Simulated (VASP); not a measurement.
# HfC (rocksalt type) (Fm-3m) in VASP: single point with PBEsol

Aim: the single point of HfC (rocksalt type) with PBEsol.

Program: VASP 6.6.1. These are calculated values, not measurements. Logs are shortened: lines on timing, memory, paths and dates and some standing lists are left out, and cuts for length are marked.

## (1) The cell of the first run

It takes space group Fm-3m (No. 225, cubic). Conventional cell: a = 4.607 Å, b = 4.607 Å, c = 4.607 Å, α = 90.00°, β = 90.00°, γ = 90.00°. Hf (site symmetry m-3m) has 6 C at 2.30 Å within 3.0 Å. Within 3.0 Å of C (site symmetry m-3m) lie 6 Hf at 2.30 Å.

## (2) Single point, PBEsol

The input, POSCAR:

```
HfC
1.0
    0.0000000000      2.3034790232      2.3034790232
    2.3034790232      0.0000000000      2.3034790232
    2.3034790232      2.3034790232      0.0000000000
Hf C
1 1
Direct
    0.0000000000      0.0000000000      0.0000000000
    0.5000000000      0.5000000000      0.5000000000
```

The input, INCAR.step1:

```
PREC = Accurate
ENCUT = 520
EDIFF = 1E-6
ISMEAR = -1
SIGMA = 0.08
LREAL = False
LASPH = True
NELM = 120
ALGO = Normal
ISIF = 2
LWAVE = False
LCHARG = True
LMAXMIX = 4
GGA = PS
NBANDS = 14
GGA_COMPAT = False
NEDOS = 2001
LORBIT = 11
```

The input, KPOINTS.step1:

```
regular mesh
0
Gamma
  17 17 17
```

The input, INCAR.step2:

```
PREC = Accurate
ENCUT = 520
EDIFF = 1E-6
ISMEAR = -5
SIGMA = 0.08
LREAL = False
LASPH = True
NELM = 120
ALGO = Normal
ISIF = 2
LWAVE = False
LCHARG = False
LMAXMIX = 4
GGA = PS
LORBIT = 10
NEDOS = 1001
ICHARG = 11
GGA_COMPAT = False
```

The input, KPOINTS.step2:

```
regular mesh
0
Gamma
  26 26 26
```

Potentials or basis: VASP PAW PBE potentials, release 64 (Hf_pv, C).

Run with:

```console
$ cat potpaw_PBE.64/Hf_pv/POTCAR potpaw_PBE.64/C/POTCAR > POTCAR
$ cp INCAR.step1 INCAR
$ cp KPOINTS.step1 KPOINTS
$ mpirun -np 1 vasp_std > vasp.out
$ cp INCAR.step2 INCAR
$ cp KPOINTS.step2 KPOINTS
$ mpirun -np 1 vasp_std > vasp.out
```

OUTCAR:

```text
PREC = Accurate
   ENCUT = 520
   EDIFF = 1E-6
   ISMEAR = -5
   LREAL = False
   LASPH = True
   NELM = 120
   ISIF = 2
   GGA = PS
   LORBIT = 10
   ICHARG = 11

 ion  position               nearest neighbor table
   1  0.000  0.000  0.000-   2 2.30   2 2.30   2 2.30   2 2.30   2 2.30   2 2.30
   2  0.500  0.500  0.500-   1 2.30   1 2.30   1 2.30   1 2.30   1 2.30   1 2.30

  LATTYP: Found a face centered cubic cell.
 ALAT       =     4.6069580464

  Lattice vectors:

 A1 = (   0.0000000000,   2.3034790232,   2.3034790232)
 A2 = (   2.3034790232,   0.0000000000,   2.3034790232)
 A3 = (   2.3034790232,   2.3034790232,   0.0000000000)

Analysis of symmetry for initial positions (statically):
=====================================================================
 Subroutine PRICEL returns:
 Original cell was already a primitive cell.

 Routine SETGRP: Setting up the symmetry group for a
 face centered cubic supercell.

 Subroutine GETGRP returns: Found 48 space group operations
 (whereof 48 operations were pure point group operations)
 out of a pool of 48 trial point group operations.

The static configuration has the point symmetry O_h .

Analysis of symmetry for dynamics (positions and initial velocities):
=====================================================================
 Subroutine PRICEL returns:
 Original cell was already a primitive cell.

 Routine SETGRP: Setting up the symmetry group for a
 face centered cubic supercell.

 Subroutine GETGRP returns: Found 48 space group operations
 (whereof 48 operations were pure point group operations)
 out of a pool of 48 trial point group operations.

The dynamic configuration has the point symmetry O_h .

 Subroutine INISYM returns: Found 48 space group operations
 (whereof 48 operations are pure point group operations),
 and found     1 'primitive' translations

----------------------------------------------------------------------------------------

                                     Primitive cell

  volume of cell :      24.4446

  direct lattice vectors                    reciprocal lattice vectors
     0.000000000  2.303479023  2.303479023    -0.217062971  0.217062971  0.217062971
     2.303479023  0.000000000  2.303479023     0.217062971 -0.217062971  0.217062971
     2.303479023  2.303479023  0.000000000     0.217062971  0.217062971 -0.217062971

  length of vectors
     3.257611275  3.257611275  3.257611275     0.375964094  0.375964094  0.375964094

  position of ions in fractional coordinates (direct lattice)
     0.000000000  0.000000000  0.000000000
     0.500000000  0.500000000  0.500000000

  ion indices of the primitive-cell ions
   primitive index   ion index
                 1           1
                 2           2

----------------------------------------------------------------------------------------

 KPOINTS: regular mesh

Automatic generation of k-mesh.
 Grid dimensions read from file:
 generate k-points for:   26   26   26

 Generating k-lattice:

  Cartesian coordinates                     Fractional coordinates (reciprocal lattice)
    -0.008348576  0.008348576  0.008348576     0.038461538  0.000000000  0.000000000
     0.008348576 -0.008348576  0.008348576     0.000000000  0.038461538  0.000000000
     0.008348576  0.008348576 -0.008348576     0.000000000  0.000000000  0.038461538

  Length of vectors
     0.014460157  0.014460157  0.014460157

  Shift w.r.t. Gamma in fractional coordinates (k-lattice)
     0.000000000  0.000000000  0.000000000

 TETIRR: Found   2360 inequivalent tetrahedra from   105456

 Subroutine IBZKPT returns following result:
 ===========================================

 Found    511 irreducible k-points:

 Following reciprocal coordinates:
            Coordinates               Weight
  0.000000  0.000000  0.000000      1.000000
  0.038462  0.000000  0.000000      8.000000
  0.076923  0.000000  0.000000      8.000000
  0.115385  0.000000  0.000000      8.000000
  0.153846  0.000000  0.000000      8.000000
  0.192308  0.000000  0.000000      8.000000
[... 16 lines left out ...]
  0.346154  0.038462  0.000000     24.000000
  0.384615  0.038462  0.000000     24.000000
 [... further k-points ...]
   k-points           NKPTS =    511   k-points in BZ     NKDIM =    511   number of bands    NBANDS=     11
   number of dos      NEDOS =   1001   number of ions     NIONS =      2
   total plane-waves  NPLWV =  13824
   dimension x,y,z NGX =    24 NGY =   24 NGZ =   24
   dimension x,y,z NGXF=    48 NGYF=   48 NGZF=   48
   ions per type =               1   1
   NGX,Y,Z   is equivalent  to a cutoff of  12.25, 12.25, 12.25 a.u.
   NGXF,Y,Z  is equivalent  to a cutoff of  24.50, 24.50, 24.50 a.u.
 SYSTEM =  unknown system
   PREC   = accura    normal or accurate (medium, high low for compatibility)
   ISTART =      0    job   : 0-new  1-cont  2-samecut
   ICHARG =     11    charge: 1-file 2-atom 10-const
   ISPIN  =      1    spin polarized calculation?
   LNONCOLLINEAR =      F non collinear calculations
   LSORBIT =      F    spin-orbit coupling
   LASPH  =      T    aspherical Exc in radial PAW
   ENCUT  =  520.0 eV  38.22 Ry    6.18 a.u.   6.06  6.06  6.06*2*pi/ulx,y,z
   NELM   =    120;   NELMIN=  2; NELMDL=  0     # of ELM steps
   EDIFF  = 0.1E-05   stopping-criterion for ELM
   LREAL  =      F    real-space projection
   EDIFFG = 0.1E-04   stopping-criterion for IOM
   NSW    =      0    number of steps for IOM
   IBRION =     -1    ionic relax: 0-MD 1-quasi-New 2-CG
   NFREE  =      0    steps in history (QN), initial steepest desc. (CG)
   ISIF   =      2    stress and relaxation
   ISYM   =      2    0-nonsym 1-usesym 2-fastsym
   POTIM  = 0.5000    time-step for ionic-motion
   TEBEG  =    0.0;   TEEND  =   0.0 temperature during run
   PSTRESS=    0.0 pullay stress
   NELECT =      14.0000    total number of electrons
   NUPDOWN=      -1.0000    fix difference up-down
   EMIN   =  10.00;   EMAX   =-10.00  energy-range for DOS
   EFERMI =   0.00;   METHOD = LEGACY
   ISMEAR =    -5;   SIGMA  =   0.08  broadening in eV -4-tet -1-fermi 0-gaus
   EFERMI_NEDOS =   21; number of points for ismear=-14 and -15
   IALGO  =     38    algorithm
   IMIX   =      4    mixing-type and parameters
     AMIX     =   0.40;   BMIX     =  1.00
     AMIX_MAG =   1.60;   BMIX_MAG =  1.00
  volume/ion in A,a.u.               =      12.22        82.48
  Fermi-wavevector in a.u.,A,eV,Ry     =   1.359534  2.569146 25.148075  1.848331
  Thomas-Fermi vector in A             =   2.486273
   LORBIT       =     10    0 simple, 1 ext, 2 COOP (PROOUT), +10 PAW based schemes
   GGA     = PS    functional components
   LHFCALC =     F    Hartree Fock is set to
   AEXX    =    0.0000 exact exchange contribution
   IVDW    =     0    specifies the selected vdW correction
   LEPSILON=     F    determine dielectric tensor
   LRPA    =     F    only Hartree local field effects (RPA)
 non-spin polarized calculation
 Fermi weights with tetrahedron method with Bloechl corrections
  energy-cutoff  :      520.00
  volume of cell :       24.44
 maximum number of plane-waves:       673

 number of electron      14.0000002 magnetization

 Free energy of the ion-electron system (eV)
  ---------------------------------------------------
  ext. energy  EPLUGINS =         0.00000000
  ---------------------------------------------------
  free energy    TOTEN  =       -22.19592799 eV

  energy without entropy =      -22.19592799  energy(sigma->0) =      -22.19592799

 E-fermi :   6.0269     XC(G=0): -12.5585

 val. band max:        6.0555826395   @ k =   0.1154   0.1154   0.0000
 cond. band min:       5.9816438538   @ k =   0.1923   0.1923   0.0000
 fundamental gap:     -0.0739387857
 Fermi energy:         6.0268628489

 k-point     1 :       0.0000    0.0000    0.0000
  band No.  band energies     occupation
      1     -23.3434      2.00000
      2     -23.3434      2.00000
      3     -23.3434      2.00000
      4      -6.4088      2.00000
      5       7.0635      0.00000
      6       7.0635      0.00000
      7       7.0635      0.00000
      8       7.3735      0.00000
      9       7.3735      0.00000
     10       7.3735      0.00000
     11       9.4718      0.00000

 k-point     2 :       0.0385    0.0000    0.0000
  band No.  band energies     occupation
      1     -23.3553      2.00000
      2     -23.3445      2.00000
      3     -23.3445      2.00000
      4      -6.3692      2.00000
      5       6.6465      0.00000
      6       6.8025      0.00000
      7       6.8025      0.00000
      8       7.5016      0.00000
      9       7.5016      0.00000
     10       7.6938      0.00000
     11       9.6853      0.00000

 k-point     3 :       0.0769    0.0000    0.0000
  band No.  band energies     occupation
      1     -23.3903      2.00000
      2     -23.3478      2.00000
      3     -23.3478      2.00000
      4      -6.2518      2.00000
      5       6.0336      1.21936
      6       6.3341     -0.15211
      7       6.3341     -0.15833
      8       7.6798      0.00000
      9       7.6798      0.00000
     10       8.0333      0.00000
     11      10.2155      0.00000
[... 267 lines left out ...]
 k-point    23 :       0.3462    0.0385    0.0000
  band No.  band energies     occupation
      1     -23.9223      2.00000
      2     -23.4110      2.00000
      3     -23.3997      2.00000
      4      -3.9460      2.00000
      5       1.5258      2.00000
      6       3.4359      2.00000
      7       3.6108      2.00000
      8       9.4189      0.00000
      9      10.2539      0.00000
     10      10.3829      0.00000
     11      15.1336      0.00000

 k-point    24 :       0.3846    0.0385    0.0000
  band No.  band energies     occupation
      1     -23.9913      2.00000
      2     -23.4169      2.00000
      3     -23.4086      2.00000
      4      -3.4942      2.00000
      5       0.9520      2.00000
      6       3.2226      2.00000
      7       3.3622      2.00000
      8       9.8697      0.00000
      9      10.7222      0.00000
     10      10.8215      0.00000
     11      14.7630      0.00000

 [... further k-points ...]
[... 5 lines left out ...]
  --------------------------------------------------------------------------------------
  -------------------------------------------------------------------------------------
  Total       -0.0466999     -0.0466999     -0.0466999      0.0000000      0.0000000     -0.0000000
  in kB       -3.0608625     -3.0608625     -3.0608625      0.0000000      0.0000000     -0.0000000
  external PRESSURE =      -3.0608625 kB  Pullay stress =       0.0000000 kB

 VOLUME and BASIS-vectors are now :
 -----------------------------------------------------------------------------
  energy-cutoff  :      520.00
  volume of cell :       24.44
      direct lattice vectors                 reciprocal lattice vectors
     0.000000000  2.303479023  2.303479023    -0.217062971  0.217062971  0.217062971
     2.303479023  0.000000000  2.303479023     0.217062971 -0.217062971  0.217062971
     2.303479023  2.303479023  0.000000000     0.217062971  0.217062971 -0.217062971

 POSITION                                       TOTAL-FORCE (eV/Angst)
 -----------------------------------------------------------------------------------
      0.00000      0.00000      0.00000         0.000000     -0.000000      0.000000
      2.30348      2.30348      2.30348         0.000000      0.000000      0.000000
 -----------------------------------------------------------------------------------
    total drift:                                0.000000      0.000000     -0.000000

  FREE ENERGIE OF THE ION-ELECTRON SYSTEM (eV)
  ---------------------------------------------------
  free  energy   TOTEN  =       -22.1959279900 eV

  energy  without entropy=      -22.1959279900  energy(sigma->0) =      -22.19592799

 total charge

# of ion       s       p       d       tot
------------------------------------------
    1        0.319   6.658   1.726   8.703
    2        0.871   1.515   0.000   2.387
--------------------------------------------------
tot          1.190   8.174   1.726  11.090
```

It took 66 s on 1 thread of Intel Xeon 8481C, shared host; peak memory 0.27 GiB.

Results:

| Property | Result |
| --- | --- |
| Valence electrons inside the program's atomic spheres | Hf 8.70; C 2.39 |

Levels at points of the mesh, in eV from the Fermi level:
```csv
k point,band 3,band 4,band 5,band 6,band 7,band 8,band 9,band 10,band 11
"(0.00, 0.00, 0.00)",-29.37,-12.44,1.04,1.04,1.04,1.35,1.35,1.35,3.44
"(0.50, 0.00, 0.00)",-29.45,-8.46,-6.31,-3.09,-3.09,5.45,5.45,5.94,6.65
"(0.50, 0.50, 0.00)",-29.63,-10.49,-2.56,-1.93,-0.05,-0.05,5.46,6.94,6.94
```

Caveat: the PAW data sets were made with another functional, which shifts forces and pressure a little; spin-orbit coupling is left out, which moves the levels of the heavy elements.
